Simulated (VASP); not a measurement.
ZrO2:

```xyz
3
Lattice="0.0000 2.5447 2.5447 2.5447 0.0000 2.5447 2.5447 2.5447 0.0000" Properties=species:S:1:pos:R:3 pbc="T T T"
Zr    0.0000    0.0000    0.0000
O     1.2724    1.2724    1.2724
O     3.8171    3.8171    3.8171
```

Base run:

| Property | Result |
| --- | --- |
| Program | VASP 6.6.1 |
| Functional | PBE0 |
| Potentials or basis | VASP PAW PBE potentials, release 64 (Zr_sv, O) |
| Cutoff | 520 eV |
| k mesh | 6 × 6 × 6 |
| Occupations | gaussian, width 0.01 eV |
| Spin | no spin polarisation |

Its results: band gap on the k mesh 5.73 eV (least direct gap 6.13 eV); pressure -2.5 GPa.

After a change of settings the same cell gave: band gap on the k mesh 3.36 eV (least direct gap 3.80 eV); pressure 3.9 GPa. Which change was it?
A. functional from PBE0 to PBE; cutoff from 520 eV to 600 eV; k mesh from 6 × 6 × 6 to 8 × 8 × 8
B. functional from PBE0 to r2SCAN; cutoff from 520 eV to 660 eV
C. functional from PBE0 to HSE06

A.

Caveats: the PAW data sets were made with another functional, which shifts forces and pressure a little (at least some runs); the cell stands under pressure (at least some runs).

Wall time of the runs with 3 atoms in the input: PBE single point, 25 s; r2SCAN single point, 56 s; PBE0 single point, 39 min; HSE06 single point, 79 min. They ran on one MPI rank of various Intel Xeon processors. Launch command: `mpirun -np 1 vasp_std > vasp.out`. Each time covers all that its run computed. The hosts were shared with other jobs.
